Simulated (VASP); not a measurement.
# SiS2 in VASP: notebook

Aim: see how the results for SiS2 move with the level of theory and the settings. Levels: r2SCAN, PBEsol, HSE06. Tasks: single point, relaxation of the atoms.

Everything below comes from runs of VASP 6.6.1. Logs are shortened: lines on timing, memory, paths and dates and some standing lists are left out, and cuts for length are marked.

## (1) The cell of the first run

The cell holds a slab with vacuum, 3 atoms: a = 3.460 Å, b = 3.460 Å, c = 18.000 Å, α = 90.00°, β = 90.00°, γ = 120.00°.

## (2) Single point, r2SCAN

POSCAR reads:

```
SiS2
1.0
    3.4601410000      0.0000000000      0.0000000000
   -1.7300710000      2.9965700000      0.0000000000
    0.0000000000      0.0000000000     18.0000000000
Si S
1 2
Direct
    0.0000000000      0.0000000000      0.5000000000
    0.3333330000      0.6666670000      0.5705690000
    0.6666670000      0.3333330000      0.4294310000
```

INCAR.step1 reads:

```
SYSTEM = SiS2
  ALGO = Normal
  EDIFF = 1E-5
  ENCUT = 440
  GGA = PE
  GGA_COMPAT = .False.
  ISMEAR = -1
  LASPH = .True.
  LCHARG = .False.
  LREAL = .False.
  LWAVE = .True.
  NBANDS = 15
  NELM = 120
  NELMDL = -8
  PREC = Accurate
  SIGMA = 0.05
```

INCAR.step2 reads:

```
SYSTEM = SiS2
  ALGO = Normal
  EDIFF = 1E-6
  ENCUT = 440
  GGA_COMPAT = .False.
  ISIF = 2
  ISMEAR = -1
  ISTART = 1
  LASPH = .True.
  LCHARG = .False.
  LMIXTAU = .True.
  LREAL = .False.
  LWAVE = .False.
  METAGGA = R2SCAN
  NBANDS = 15
  NELM = 120
  PREC = Accurate
  SIGMA = 0.05
```

KPOINTS reads:

```
k-points
0
Gamma
  6 6 1
  0 0 0
```

Potentials or basis: VASP PAW PBE potentials, release 64 (Si, S).

Launch:

```console
$ cat potpaw_PBE.64/Si/POTCAR potpaw_PBE.64/S/POTCAR > POTCAR
$ cp INCAR.step1 INCAR
$ mpirun -np 1 vasp_std > vasp.out
$ cp INCAR.step2 INCAR
$ mpirun -np 1 vasp_std > vasp.out
```

OUTCAR:

```text
SYSTEM = SiS2
   EDIFF = 1E-6
   ENCUT = 440
   ISIF = 2
   ISMEAR = -1
   ISTART = 1
   LASPH = .True.
   LREAL = .False.
   METAGGA = R2SCAN
   NELM = 120
   PREC = Accurate

 ion  position               nearest neighbor table
   1  0.000  0.000  0.500-   2 2.37   3 2.37   3 2.37   2 2.37   3 2.37   2 2.37
   2  0.333  0.667  0.571-   1 2.37   1 2.37   1 2.37
   3  0.667  0.333  0.429-   1 2.37   1 2.37   1 2.37

  LATTYP: Found a hexagonal cell.
 ALAT       =     3.4601410000
 C/A-ratio  =     5.2021001456

  Lattice vectors:

 A1 = (   3.4601410000,   0.0000000000,   0.0000000000)
 A2 = (  -1.7300710000,   2.9965700000,   0.0000000000)
 A3 = (   0.0000000000,   0.0000000000,  18.0000000000)

Analysis of symmetry for initial positions (statically):
=====================================================================
 Subroutine PRICEL returns:
 Original cell was already a primitive cell.

 Routine SETGRP: Setting up the symmetry group for a
 hexagonal supercell.

 Subroutine GETGRP returns: Found 12 space group operations
 (whereof 12 operations were pure point group operations)
 out of a pool of 24 trial point group operations.

The static configuration has the point symmetry D_3d.

Analysis of symmetry for dynamics (positions and initial velocities):
=====================================================================
 Subroutine PRICEL returns:
 Original cell was already a primitive cell.

 Routine SETGRP: Setting up the symmetry group for a
 hexagonal supercell.

 Subroutine GETGRP returns: Found 12 space group operations
 (whereof 12 operations were pure point group operations)
 out of a pool of 24 trial point group operations.

The dynamic configuration has the point symmetry D_3d.

 Subroutine INISYM returns: Found 12 space group operations
 (whereof 12 operations are pure point group operations),
 and found     1 'primitive' translations

----------------------------------------------------------------------------------------

                                     Primitive cell

  volume of cell :     186.6340

  direct lattice vectors                    reciprocal lattice vectors
     3.460141000  0.000000000  0.000000000     0.289005564  0.166857489  0.000000000
    -1.730071000  2.996570000  0.000000000     0.000000000  0.333714881  0.000000000
     0.000000000  0.000000000 18.000000000     0.000000000  0.000000000  0.055555556

  length of vectors
     3.460141000  3.460141244 18.000000000     0.333714904  0.333714881  0.055555556

  position of ions in fractional coordinates (direct lattice)
     0.000000000  0.000000000  0.500000000
     0.333333000  0.666667000  0.570569000
     0.666667000  0.333333000  0.429431000

  ion indices of the primitive-cell ions
   primitive index   ion index
                 1           1
                 2           2
                 3           3

----------------------------------------------------------------------------------------

 KPOINTS: k-points

Automatic generation of k-mesh.
 Grid dimensions read from file:
 generate k-points for:    6    6    1

 Generating k-lattice:

  Cartesian coordinates                     Fractional coordinates (reciprocal lattice)
     0.048167594  0.027809581  0.000000000     0.166666667  0.000000000  0.000000000
     0.000000000  0.055619147  0.000000000     0.000000000  0.166666667  0.000000000
     0.000000000  0.000000000  0.055555556     0.000000000  0.000000000  1.000000000

  Length of vectors
     0.055619151  0.055619147  0.055555556

  Shift w.r.t. Gamma in fractional coordinates (k-lattice)
     0.000000000  0.000000000  0.000000000

 Subroutine IBZKPT returns following result:
 ===========================================

 Found      7 irreducible k-points:

 Following reciprocal coordinates:
            Coordinates               Weight
  0.000000  0.000000  0.000000      1.000000
  0.166667  0.000000  0.000000      6.000000
  0.333333  0.000000  0.000000      6.000000
  0.500000 -0.000000  0.000000      3.000000
  0.166667  0.166667  0.000000      6.000000
  0.333333  0.166667  0.000000     12.000000
  0.333333  0.333333  0.000000      2.000000
   k-points           NKPTS =      7   k-points in BZ     NKDIM =      7   number of bands    NBANDS=     15
   number of dos      NEDOS =    301   number of ions     NIONS =      3
   total plane-waves  NPLWV =  72576
   dimension x,y,z NGX =    24 NGY =   24 NGZ =  126
   dimension x,y,z NGXF=    48 NGYF=   48 NGZF=  252
   ions per type =               1   2
   NGX,Y,Z   is equivalent  to a cutoff of  11.53, 11.53, 11.64 a.u.
   NGXF,Y,Z  is equivalent  to a cutoff of  23.06, 23.06, 23.27 a.u.
 SYSTEM =  SiS2
   PREC   = accura    normal or accurate (medium, high low for compatibility)
   ISTART =      1    job   : 0-new  1-cont  2-samecut
   ICHARG =      0    charge: 1-file 2-atom 10-const
   ISPIN  =      1    spin polarized calculation?
   LNONCOLLINEAR =      F non collinear calculations
   LSORBIT =      F    spin-orbit coupling
   LASPH  =      T    aspherical Exc in radial PAW
   ENCUT  =  440.0 eV  32.34 Ry    5.69 a.u.   5.92  5.92 30.79*2*pi/ulx,y,z
   NELM   =    120;   NELMIN=  2; NELMDL=  0     # of ELM steps
   EDIFF  = 0.1E-05   stopping-criterion for ELM
   LREAL  =      F    real-space projection
   EDIFFG = 0.1E-04   stopping-criterion for IOM
   NSW    =      0    number of steps for IOM
   IBRION =     -1    ionic relax: 0-MD 1-quasi-New 2-CG
   NFREE  =      0    steps in history (QN), initial steepest desc. (CG)
   ISIF   =      2    stress and relaxation
   ISYM   =      2    0-nonsym 1-usesym 2-fastsym
   POTIM  = 0.5000    time-step for ionic-motion
   TEBEG  =    0.0;   TEEND  =   0.0 temperature during run
   PSTRESS=    0.0 pullay stress
   NELECT =      16.0000    total number of electrons
   NUPDOWN=      -1.0000    fix difference up-down
   EMIN   =  10.00;   EMAX   =-10.00  energy-range for DOS
   EFERMI =   0.00;   METHOD = LEGACY
   ISMEAR =    -1;   SIGMA  =   0.05  broadening in eV -4-tet -1-fermi 0-gaus
   EFERMI_NEDOS =   21; number of points for ismear=-14 and -15
   IALGO  =     38    algorithm
   IMIX   =      4    mixing-type and parameters
     AMIX     =   0.40;   BMIX     =  1.00
     AMIX_MAG =   1.60;   BMIX_MAG =  1.00
  volume/ion in A,a.u.               =      62.21       419.82
  Fermi-wavevector in a.u.,A,eV,Ry     =   0.721857  1.364112  7.089693  0.521078
  Thomas-Fermi vector in A             =   1.811672
   LORBIT       =      0    0 simple, 1 ext, 2 COOP (PROOUT), +10 PAW based schemes
   METAGGA = R2SCAN    functional components
   LHFCALC =     F    Hartree Fock is set to
   AEXX    =    0.0000 exact exchange contribution
   IVDW    =     0    specifies the selected vdW correction
   LEPSILON=     F    determine dielectric tensor
   LRPA    =     F    only Hartree local field effects (RPA)
 non-spin polarized calculation
  energy-cutoff  :      440.00
  volume of cell :      186.63
 maximum number of plane-waves:      3923
 NGX is ok and might be reduce to    24
   NGX = 11   NGY = 11   NGZ = 61

 number of electron      16.0000002 magnetization

 Free energy of the ion-electron system (eV)
  ---------------------------------------------------
  ext. energy  EPLUGINS =         0.00000000
  ---------------------------------------------------
  free energy    TOTEN  =       -26.42246426 eV

  energy without entropy =      -26.42246426  energy(sigma->0) =      -26.42246426

 E-fermi :  -2.7743     XC(G=0):  -3.4643

 val. band max:       -3.7353703868   @ k =   0.1667   0.1667   0.0000
 cond. band min:      -1.8640425564   @ k =   0.5000  -0.0000   0.0000
 fundamental gap:      1.8713278304
 Fermi energy:        -2.7742717274

 k-point     1 :       0.0000    0.0000    0.0000
  band No.  band energies     occupation
      1     -18.7721      2.00000
      2     -16.0714      2.00000
      3      -8.4308      2.00000
      4      -4.3649      2.00000
      5      -4.3649      2.00000
      6      -4.3639      2.00000
      7      -4.3639      2.00000
      8      -4.0398      2.00000
      9      -0.2958      0.00000
     10       0.6882      0.00000
     11       1.6555      0.00000
     12       1.6555      0.00000
     13       3.2883      0.00000
     14       3.6491      0.00000
     15       4.2191      0.00000

 k-point     2 :       0.1667    0.0000    0.0000
  band No.  band energies     occupation
      1     -18.3992      2.00000
      2     -15.8636      2.00000
      3      -8.5299      2.00000
      4      -6.6920      2.00000
      5      -5.5257      2.00000
      6      -5.1563      2.00000
      7      -3.9479      2.00000
      8      -3.8171      2.00000
      9       0.0167      0.00000
     10       1.7144      0.00000
     11       2.3535      0.00000
     12       2.8218      0.00000
     13       3.7117      0.00000
     14       3.9172      0.00000
     15       4.6493      0.00000

 k-point     3 :       0.3333    0.0000    0.0000
  band No.  band energies     occupation
      1     -17.3658      2.00000
      2     -15.5047      2.00000
      3     -10.2073      2.00000
      4      -8.1218      2.00000
      5      -6.4642      2.00000
      6      -5.9825      2.00000
      7      -4.0311      2.00000
      8      -4.0033      2.00000
      9      -1.2480      0.00000
     10       2.1469      0.00000
     11       3.1028      0.00000
     12       3.5585      0.00000
     13       4.8148      0.00000
     14       5.1721      0.00000
     15       5.7472      0.00000
[... 37 lines left out ...]
 k-point     6 :       0.3333    0.1667    0.0000
  band No.  band energies     occupation
      1     -16.5161      2.00000
      2     -15.4674      2.00000
      3     -11.1184      2.00000
      4      -8.5644      2.00000
      5      -7.5111      2.00000
      6      -6.2182      2.00000
      7      -4.6514      2.00000
      8      -3.8690      2.00000
      9      -0.4685      0.00000
     10       2.9118      0.00000
     11       3.4486      0.00000
     12       3.5945      0.00000
     13       4.8498      0.00000
     14       6.0485      0.00000
     15       6.4480      0.00000

 k-point     7 :       0.3333    0.3333    0.0000
  band No.  band energies     occupation
      1     -15.7011      2.00000
      2     -15.7011      2.00000
      3     -11.7132      2.00000
      4      -8.0869      2.00000
      5      -8.0869      2.00000
      6      -7.4858      2.00000
      7      -4.2005      2.00000
      8      -4.2004      2.00000
      9       0.1504      0.00000
     10       3.7589      0.00000
     11       3.7589      0.00000
     12       4.6989      0.00000
     13       5.3190      0.00000
     14       6.2212      0.00000
     15       6.2212      0.00000

------------------------ aborting loop because EDIFF is reached ----------------------------------------

  FORCE on cell =-STRESS in cart. coord.  units (eV):
  Direction    XX          YY          ZZ          XY          YZ          ZX
  --------------------------------------------------------------------------------------
  -------------------------------------------------------------------------------------
  Total       -3.9882807     -3.9882807     -0.0374176      0.0000007      0.0000000      0.0000000
  in kB      -34.2377778    -34.2377776     -0.3212150      0.0000057      0.0000000      0.0000000
  external PRESSURE =     -22.9322568 kB  Pullay stress =       0.0000000 kB

 VOLUME and BASIS-vectors are now :
 -----------------------------------------------------------------------------
  energy-cutoff  :      440.00
  volume of cell :      186.63
      direct lattice vectors                 reciprocal lattice vectors
     3.460141000  0.000000000  0.000000000     0.289005564  0.166857489  0.000000000
    -1.730071000  2.996570000  0.000000000     0.000000000  0.333714881  0.000000000
     0.000000000  0.000000000 18.000000000     0.000000000  0.000000000  0.055555556

 POSITION                                       TOTAL-FORCE (eV/Angst)
 -----------------------------------------------------------------------------------
      0.00000      0.00000      9.00000         0.000000      0.000000      0.000000
     -0.00000      1.99771     10.27024        -0.000000      0.000000     -0.007710
      1.73007      0.99886      7.72976         0.000000      0.000000      0.007710
 -----------------------------------------------------------------------------------
    total drift:                                0.000000     -0.000000      0.000000

  FREE ENERGIE OF THE ION-ELECTRON SYSTEM (eV)
  ---------------------------------------------------
  free  energy   TOTEN  =       -26.4224642644 eV

  energy  without entropy=      -26.4224642603  energy(sigma->0) =      -26.42246426
```

It took 83 s on 1 thread of Intel Xeon (Emerald Rapids), shared host; peak memory 0.27 GiB.

What came out:

* Free energy: -26.4225 eV
* Largest force: 0.008 eV/Å
* Band gap on the k mesh: 1.87 eV (least direct gap 2.30 eV)

Forces on the atoms (eV/Å):
```
Si   0.000  0.000  0.000
S    0.000  0.000 -0.008
S    0.000  0.000  0.008
```

Levels at points of the mesh, in eV from the valence-band top:
```
           k point  band 6  band 7  band 8  band 9  band 10  band 11
(0.00, 0.00, 0.00)   -0.63   -0.63   -0.30    3.44     4.42     5.39
(0.50, 0.00, 0.00)   -1.94   -0.52   -0.43    1.87     5.70     6.74
```

Caveat: there is no dipole correction, which matters where the two faces differ; the PAW data sets were made with another functional, which shifts forces and pressure a little.

## (3) Single point, PBEsol

INCAR reads:

```
SYSTEM = SiS2
  PREC = Accurate
  ENCUT = 400
  EDIFF = 1E-6
  ISMEAR = -1
  SIGMA = 0.05
  LREAL = .False.
  LASPH = .True.
  NELM = 120
  ALGO = Normal
  ISIF = 2
  LWAVE = .False.
  LCHARG = .False.
  GGA = PS
  NBANDS = 15
  GGA_COMPAT = .False.
  NELMDL = -8
```

KPOINTS reads:

```
regular mesh
0
Gamma
  9 9 1
  0 0 0
```

POSCAR reads:

```
SiS2
1.0
    3.4601414961      0.0000000000      0.0000000000
   -1.7300707481      2.9965704364      0.0000000000
    0.0000000000      0.0000000000     18.0000000000
Si S
1 2
Direct
    0.0000000000      0.0000000000      0.5000000000
    0.3333330000      0.6666670000      0.5705690000
    0.6666670000      0.3333330000      0.4294310000
```

Potentials or basis: VASP PAW PBE potentials, release 64 (Si, S).

Launch:

```console
$ cat potpaw_PBE.64/Si/POTCAR potpaw_PBE.64/S/POTCAR > POTCAR
$ mpirun -np 1 vasp_std > vasp.out
```

Wall time 37 s (1 thread of Intel Xeon (Emerald Rapids), shared host); peak memory 0.24 GiB.

Results (log left out):

| Property | Result |
| --- | --- |
| Free energy | -16.1687 eV |
| Largest force | 0.008 eV/Å |
| Band gap on the k mesh | 1.51 eV (least direct gap 1.93 eV) |

Forces in eV/Å, atoms in the order of the input:
```
Si   0.000  0.000  0.000
S    0.000  0.000  0.008
S    0.000  0.000 -0.008
```

Levels at points of the mesh, in eV from the valence-band top:
| k point | band 6 | band 7 | band 8 | band 9 | band 10 | band 11 |
| --- | --- | --- | --- | --- | --- | --- |
| (0.00, 0.00, 0.00) | -0.62 | -0.62 | -0.33 | 2.86 | 3.80 | 4.92 |

Caveat: there is no dipole correction, which matters where the two faces differ; the PAW data sets were made with another functional, which shifts forces and pressure a little.

(Continued in part 2 of 2.)
